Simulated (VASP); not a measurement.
# Au (Fm-3m) in VASP: a series of runs

Au is run at these levels: PBEsol; tasks: single point, relaxation of cell and atoms.

Everything below comes from runs of VASP 6.6.1. Logs are shortened: lines on timing, memory, paths and dates and some standing lists are left out, and cuts for length are marked.

### 1 The cell of the first run

The structure is cubic, space group Fm-3m (No. 225). Conventional cell: a = 3.433 Å, b = 3.433 Å, c = 3.433 Å, α = 90.00°, β = 90.00°, γ = 90.00°. Within 3.2 Å of Au (site symmetry m-3m) lie 12 Au at 2.43 Å.

### 2 Single point, PBEsol

The input, INCAR:

```
SYSTEM = Au
ALGO = Normal ; EDIFF = 1E-6
ENCUT = 500 ; GGA = PS
GGA_COMPAT = .False. ; ISIF = 2
ISMEAR = -1 ; LASPH = .True.
LCHARG = .True. ; LELF = .True.
LREAL = .False. ; LVHAR = .True.
LWAVE = .False. ; NBANDS = 12
NELM = 120 ; PREC = Accurate
SIGMA = 0.08
```

The input, KPOINTS:

```
k-points
0
Gamma
  19 19 19
  0 0 0
```

The input, POSCAR:

```
Au
1.0
    0.0000000000      1.7163916165      1.7163916165
    1.7163916165      0.0000000000      1.7163916165
    1.7163916165      1.7163916165      0.0000000000
Au
1
Direct
    0.0000000000      0.0000000000      0.0000000000
```

Potentials or basis: VASP PAW PBE potentials, release 64 (Au).

Launch:

```bash
$ cat potpaw_PBE.64/Au/POTCAR > POTCAR
$ mpirun -np 1 vasp_std > vasp.out
```

OUTCAR:

```text
SYSTEM = Au
   EDIFF = 1E-6
   ENCUT = 500
   GGA = PS
   ISIF = 2
   ISMEAR = -1
   LASPH = .True.
   LREAL = .False.
   NELM = 120
   PREC = Accurate

 ion  position               nearest neighbor table
   1  0.000  0.000  0.000-

  LATTYP: Found a face centered cubic cell.
 ALAT       =     3.4327832330

  Lattice vectors:

 A1 = (   0.0000000000,   1.7163916165,   1.7163916165)
 A2 = (   1.7163916165,   0.0000000000,   1.7163916165)
 A3 = (   1.7163916165,   1.7163916165,   0.0000000000)

Analysis of symmetry for initial positions (statically):
=====================================================================
 Subroutine PRICEL returns:
 Original cell was already a primitive cell.

 Routine SETGRP: Setting up the symmetry group for a
 face centered cubic supercell.

 Subroutine GETGRP returns: Found 48 space group operations
 (whereof 48 operations were pure point group operations)
 out of a pool of 48 trial point group operations.

The static configuration has the point symmetry O_h .

Analysis of symmetry for dynamics (positions and initial velocities):
=====================================================================
 Subroutine PRICEL returns:
 Original cell was already a primitive cell.

 Routine SETGRP: Setting up the symmetry group for a
 face centered cubic supercell.

 Subroutine GETGRP returns: Found 48 space group operations
 (whereof 48 operations were pure point group operations)
 out of a pool of 48 trial point group operations.

The dynamic configuration has the point symmetry O_h .

 Subroutine INISYM returns: Found 48 space group operations
 (whereof 48 operations are pure point group operations),
 and found     1 'primitive' translations

----------------------------------------------------------------------------------------

                                     Primitive cell

  volume of cell :      10.1130

  direct lattice vectors                    reciprocal lattice vectors
     0.000000000  1.716391616  1.716391616    -0.291308810  0.291308810  0.291308810
     1.716391616  0.000000000  1.716391616     0.291308810 -0.291308810  0.291308810
     1.716391616  1.716391616  0.000000000     0.291308810  0.291308810 -0.291308810

  length of vectors
     2.427344302  2.427344302  2.427344302     0.504561660  0.504561660  0.504561660

  position of ions in fractional coordinates (direct lattice)
     0.000000000  0.000000000  0.000000000

  ion indices of the primitive-cell ions
   primitive index   ion index
                 1           1

----------------------------------------------------------------------------------------

 KPOINTS: k-points

Automatic generation of k-mesh.
 Grid dimensions read from file:
 generate k-points for:   19   19   19

 Generating k-lattice:

  Cartesian coordinates                     Fractional coordinates (reciprocal lattice)
    -0.015332043  0.015332043  0.015332043     0.052631579  0.000000000  0.000000000
     0.015332043 -0.015332043  0.015332043     0.000000000  0.052631579  0.000000000
     0.015332043  0.015332043 -0.015332043     0.000000000  0.000000000  0.052631579

  Length of vectors
     0.026555877  0.026555877  0.026555877

  Shift w.r.t. Gamma in fractional coordinates (k-lattice)
     0.000000000  0.000000000  0.000000000

 Subroutine IBZKPT returns following result:
 ===========================================

 Found    220 irreducible k-points:

 Following reciprocal coordinates:
            Coordinates               Weight
  0.000000  0.000000  0.000000      1.000000
  0.052632  0.000000  0.000000      8.000000
  0.105263  0.000000  0.000000      8.000000
  0.157895  0.000000  0.000000      8.000000
  0.210526  0.000000  0.000000      8.000000
  0.263158  0.000000  0.000000      8.000000
[... 16 lines left out ...]
 -0.315789  0.052632  0.000000     24.000000
 -0.263158  0.052632  0.000000     24.000000
 [... further k-points ...]
   k-points           NKPTS =    220   k-points in BZ     NKDIM =    220   number of bands    NBANDS=     12
   number of dos      NEDOS =    301   number of ions     NIONS =      1
   total plane-waves  NPLWV =   5832
   dimension x,y,z NGX =    18 NGY =   18 NGZ =   18
   dimension x,y,z NGXF=    36 NGYF=   36 NGZF=   36
   ions per type =               1
   NGX,Y,Z   is equivalent  to a cutoff of  12.33, 12.33, 12.33 a.u.
   NGXF,Y,Z  is equivalent  to a cutoff of  24.66, 24.66, 24.66 a.u.
 SYSTEM =  Au
   PREC   = accura    normal or accurate (medium, high low for compatibility)
   ISTART =      0    job   : 0-new  1-cont  2-samecut
   ICHARG =      2    charge: 1-file 2-atom 10-const
   ISPIN  =      1    spin polarized calculation?
   LNONCOLLINEAR =      F non collinear calculations
   LSORBIT =      F    spin-orbit coupling
   LASPH  =      T    aspherical Exc in radial PAW
   ENCUT  =  500.0 eV  36.75 Ry    6.06 a.u.   4.43  4.43  4.43*2*pi/ulx,y,z
   NELM   =    120;   NELMIN=  2; NELMDL= -5     # of ELM steps
   EDIFF  = 0.1E-05   stopping-criterion for ELM
   LREAL  =      F    real-space projection
   EDIFFG = 0.1E-04   stopping-criterion for IOM
   NSW    =      0    number of steps for IOM
   IBRION =     -1    ionic relax: 0-MD 1-quasi-New 2-CG
   NFREE  =      0    steps in history (QN), initial steepest desc. (CG)
   ISIF   =      2    stress and relaxation
   ISYM   =      2    0-nonsym 1-usesym 2-fastsym
   POTIM  = 0.5000    time-step for ionic-motion
   TEBEG  =    0.0;   TEEND  =   0.0 temperature during run
   PSTRESS=    0.0 pullay stress
   NELECT =      11.0000    total number of electrons
   NUPDOWN=      -1.0000    fix difference up-down
   EMIN   =  10.00;   EMAX   =-10.00  energy-range for DOS
   EFERMI =   0.00;   METHOD = LEGACY
   ISMEAR =    -1;   SIGMA  =   0.08  broadening in eV -4-tet -1-fermi 0-gaus
   EFERMI_NEDOS =   21; number of points for ismear=-14 and -15
   IALGO  =     38    algorithm
   IMIX   =      4    mixing-type and parameters
     AMIX     =   0.40;   BMIX     =  1.00
     AMIX_MAG =   1.60;   BMIX_MAG =  1.00
  volume/ion in A,a.u.               =      10.11        68.25
  Fermi-wavevector in a.u.,A,eV,Ry     =   1.683627  3.181595 38.567095  2.834602
  Thomas-Fermi vector in A             =   2.766794
   LORBIT       =      0    0 simple, 1 ext, 2 COOP (PROOUT), +10 PAW based schemes
   GGA     = PS    functional components
   LHFCALC =     F    Hartree Fock is set to
   AEXX    =    0.0000 exact exchange contribution
   IVDW    =     0    specifies the selected vdW correction
   LEPSILON=     F    determine dielectric tensor
   LRPA    =     F    only Hartree local field effects (RPA)
 non-spin polarized calculation
  energy-cutoff  :      500.00
  volume of cell :       10.11
 maximum number of plane-waves:       271
 NGX is ok and might be reduce to    18

 number of electron      11.0000000 magnetization

 Free energy of the ion-electron system (eV)
  ---------------------------------------------------
  ext. energy  EPLUGINS =         0.00000000
  ---------------------------------------------------
  free energy    TOTEN  =         0.86002771 eV

  energy without entropy =        0.86314871  energy(sigma->0) =        0.86158821

 E-fermi :  21.4553     XC(G=0): -16.1513

 val. band max:       21.3649893796   @ k =   0.4737   0.3158   0.0526
 cond. band min:      21.7245471577   @ k =   0.4737   0.3684   0.0000
 fundamental gap:      0.3595577781
 Fermi energy:        21.4553234303

 k-point     1 :       0.0000    0.0000    0.0000
  band No.  band energies     occupation
      1       4.0895      2.00000
      2      12.1185      2.00000
      3      12.1185      2.00000
      4      12.1185      2.00000
      5      15.8201      2.00000
      6      15.8201      2.00000
      7      32.9006      0.00000
      8      40.1746      0.00000
      9      40.1746      0.00000
     10      40.1746      0.00000
     11      47.0958      0.00000
     12      56.6310      0.00000

 k-point     2 :       0.0526    0.0000    0.0000
  band No.  band energies     occupation
      1       4.2551      2.00000
      2      12.0272      2.00000
      3      12.1920      2.00000
      4      12.1920      2.00000
      5      15.7663      2.00000
      6      15.7663      2.00000
      7      33.2023      0.00000
      8      39.4643      0.00000
      9      40.4649      0.00000
     10      40.4649      0.00000
     11      48.0267      0.00000
     12      56.5291      0.00000

 k-point     3 :       0.1053    0.0000    0.0000
  band No.  band energies     occupation
      1       4.7312      2.00000
      2      11.7962      2.00000
      3      12.3876      2.00000
      4      12.3876      2.00000
      5      15.6429      2.00000
      6      15.6429      2.00000
      7      34.0386      0.00000
      8      38.0056      0.00000
      9      41.3156      0.00000
     10      41.3156      0.00000
     11      50.0462      0.00000
     12      55.7170      0.00000
[... 286 lines left out ...]
 k-point    23 :      -0.3158    0.0526    0.0000
  band No.  band energies     occupation
      1       7.2670      2.00000
      2      12.3099      2.00000
      3      12.4688      2.00000
      4      13.1638      2.00000
      5      16.6567      2.00000
      6      17.9329      2.00000
      7      31.7611      0.00000
      8      36.1486      0.00000
      9      43.7124      0.00000
     10      46.1413      0.00000
     11      47.4548      0.00000
     12      50.2896      0.00000

 k-point    24 :      -0.2632    0.0526    0.0000
  band No.  band energies     occupation
      1       7.1236      2.00000
      2      11.9441      2.00000
      3      12.6222      2.00000
      4      12.7051      2.00000
      5      15.8607      2.00000
      6      17.1063      2.00000
      7      33.0076      0.00000
      8      37.5764      0.00000
      9      45.1985      0.00000
     10      45.5247      0.00000
     11      48.0108      0.00000
     12      49.4687      0.00000

 [... further k-points ...]

------------------------ aborting loop because EDIFF is reached ----------------------------------------

  FORCE on cell =-STRESS in cart. coord.  units (eV):
  Direction    XX          YY          ZZ          XY          YZ          ZX
  --------------------------------------------------------------------------------------
  -------------------------------------------------------------------------------------
  Total       24.2689302     24.2689302     24.2689302      0.0000000      0.0000000     -0.0000000
  in kB     3844.8735855   3844.8735855   3844.8735855      0.0000000      0.0000000     -0.0000000
  external PRESSURE =    3844.8735855 kB  Pullay stress =       0.0000000 kB

 VOLUME and BASIS-vectors are now :
 -----------------------------------------------------------------------------
  energy-cutoff  :      500.00
  volume of cell :       10.11
      direct lattice vectors                 reciprocal lattice vectors
     0.000000000  1.716391616  1.716391616    -0.291308810  0.291308810  0.291308810
     1.716391616  0.000000000  1.716391616     0.291308810 -0.291308810  0.291308810
     1.716391616  1.716391616  0.000000000     0.291308810  0.291308810 -0.291308810

 POSITION                                       TOTAL-FORCE (eV/Angst)
 -----------------------------------------------------------------------------------
      0.00000      0.00000      0.00000        -0.000000     -0.000000     -0.000000
 -----------------------------------------------------------------------------------
    total drift:                               -0.000000      0.000000      0.000000

  FREE ENERGIE OF THE ION-ELECTRON SYSTEM (eV)
  ---------------------------------------------------
  free  energy   TOTEN  =         0.8600277057 eV

  energy  without entropy=        0.8631487105  energy(sigma->0) =        0.86158821
```

Run time: 20 s. Hardware: 1 thread of Intel Xeon 8481C, shared host; peak memory 0.14 GiB.

Results:

| Property | Result |
| --- | --- |
| Free energy | 0.8600 eV |
| Pressure | 384.5 GPa |
| Band gap on the k mesh | zero (an odd number of electrons rules out a gap without spin polarisation) |

Caveat: the cell stands under pressure; the PAW data sets were made with another functional, which shifts forces and pressure a little; spin-orbit coupling is left out, which moves the levels of the heavy elements.

### 3 Relaxation of cell and atoms, PBEsol, target pressure 380 GPa, at which the enthalpy is minimised

The input, INCAR:

```
  PREC = Accurate
  ENCUT = 500
  EDIFF = 1E-7
  ISMEAR = -1
  SIGMA = 0.08
  LREAL = F
  LASPH = T
  NELM = 120
  ALGO = Normal
  ISIF = 3
  LWAVE = F
  LCHARG = F
  GGA = PS
  IBRION = 2
  NSW = 32
  EDIFFG = -0.005
  PSTRESS = 3800.0
  GGA_COMPAT = F
  NELMIN = 4
```

The input, KPOINTS:

```
regular mesh
0
Gamma
  19 19 19
```

POSCAR is that of step 2.

Potentials or basis: VASP PAW PBE potentials, release 64 (Au).

Launch:

```bash
$ cat potpaw_PBE.64/Au/POTCAR > POTCAR
$ mpirun -np 1 vasp_std > vasp.out
```

Wall time 40 s (1 thread of Intel Xeon 8481C, shared host); peak memory 0.15 GiB.

It converged, with:

```yaml
Free_energy: 0.7979 eV
Relaxed_volume: 10.14 Å³/atom
Relaxed_cell: a = 2.429 Å, b = 2.429 Å, c = 2.429 Å, α = 60.00°, β = 60.00°, γ = 60.00°
Space_group_after_relaxing_to_0.1_Å: Fm-3m (No. 225)
Energy_change_on_relaxing_the_run_minimises_the_enthalpy: -62.1 meV/atom
Ionic_steps: 4
Pressure_after_relaxing: 380.0 GPa
Band_gap_on_the_k_mesh: zero (an odd number of electrons rules out a gap without spin polarisation)
```

Step by step:
```
step  energy change (eV)  largest force (eV/Å)  pressure (GPa)  volume (Å³)
   1              0.0000                0.0000          384.49        10.11
   2             -0.9186                0.0000          318.03        10.53
   3             -0.0633                0.0000          379.92        10.14
   4             -0.0621                0.0000          380.00        10.14
```

Final structure:
```
Au
1.0
     0.00000    1.71786    1.71786
     1.71786    0.00000    1.71786
     1.71786    1.71786    0.00000
Au
1
Direct
  0.00000 0.00000 0.00000
```

Levels at points of the mesh, in eV from the Fermi level:
| k point | band 2 | band 3 | band 4 | band 5 | band 6 | band 7 | band 8 | band 9 |
| --- | --- | --- | --- | --- | --- | --- | --- | --- |
| (0.00, 0.00, 0.00) | -9.30 | -9.30 | -9.30 | -5.62 | -5.62 | 11.48 | 18.73 | 18.73 |

Caveat: the cell is relaxed towards a set pressure, so the run minimises the enthalpy, not the energy; the PAW data sets were made with another functional, which shifts forces and pressure a little; spin-orbit coupling is left out, which moves the levels of the heavy elements.

The gap in the log of VASP goes by the Fermi energy; the results here count the filled bands.